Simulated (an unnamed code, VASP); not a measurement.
# AgBr in VASP and in the unnamed code

File INCAR:

```
SYSTEM = AgBr
PREC = Accurate
ENCUT = 500
EDIFF = 1E-6
ISMEAR = -1
SIGMA = 0.05
LREAL = .False.
LASPH = .True.
NELM = 120
ALGO = Normal
ISIF = 2
LWAVE = .False.
LCHARG = .False.
GGA = RP
IVDW = 13
NBANDS = 16
GGA_COMPAT = .False.
```

KPOINTS

```
regular mesh
0
Gamma
  8 8 8
  0 0 0
```

Contents of POSCAR:

```
AgBr
1.0
    0.0000000000      2.9079194629      2.9079194629
    2.9079194629      0.0000000000      2.9079194629
    2.9079194629      2.9079194629      0.0000000000
Ag Br
1 1
Direct
    0.0000000000      0.0000000000      0.0000000000
    0.5000000000      0.5000000000      0.5000000000
```

The input input.yaml:

```yaml
crystal:
  lattice:
    - [0.0, 2.9079194629, 2.9079194629]
    - [2.9079194629, 0.0, 2.9079194629]
    - [2.9079194629, 2.9079194629, 0.0]
  atoms:
    - { symbol: Ag, position: [0.0, 0.0, 0.0] }
    - { symbol: Br, position: [0.5, 0.5, 0.5] }
hamiltonian:
  xc: rpbe
  pseudopotentials: { kind: paw }
  dispersion: d4
kpoints:
  mp_grid: { grid: [8, 8, 8] }
scf:
  occupations: { method: fermi_dirac, width: 0.05 }
output:
  forces: true
  stress: true
  eigenvalues: true
  write_density: true
  write_potential: true
  elf: true
  volumetric_format: npy
```

Alike in both runs: task single point; functional RPBE; dispersion D4; k mesh 8 × 8 × 8; occupations fermi-dirac, width 0.05 eV; no spin polarisation.

|  | VASP | unnamed code |
| --- | --- | --- |
| version | VASP 6.6.1 | unnamed code |
| potentials or method | VASP PAW PBE potentials, release 64 (Ag, Br) | unnamed-code PAW |
| plane-wave cutoff (eV) | 500 | 420 |
| valence electrons in the cell | 18 | 26 |

```csv
,VASP,unnamed code,unnamed code less VASP
gap on the k mesh at the Fermi level (eV),0.85,0.86,+0.006
least direct gap on the mesh (eV),2.65,2.66,+0.003
pressure (GPa),-1.8,-1.8,+0.05
```

VASP's potentials were made for PBE, not for RPBE. VASP's potentials hold 18 valence electrons a cell and the unnamed code's 26, so a difference there can come from the potentials and not from the codes.

Time and hardware:

- unnamed code: 1.2 s of wall time on 2 threads of an Arm Neoverse V1, started by `dft run input.yaml --threads 2 --pin off --max-ram 5120MiB --backend cpu --events-out ev --progress --plain --runs-dir out`.

Each time is that of a single run on a shared host, so it is rough. A run may also have computed things that aren't shown. The unnamed code was a development build.
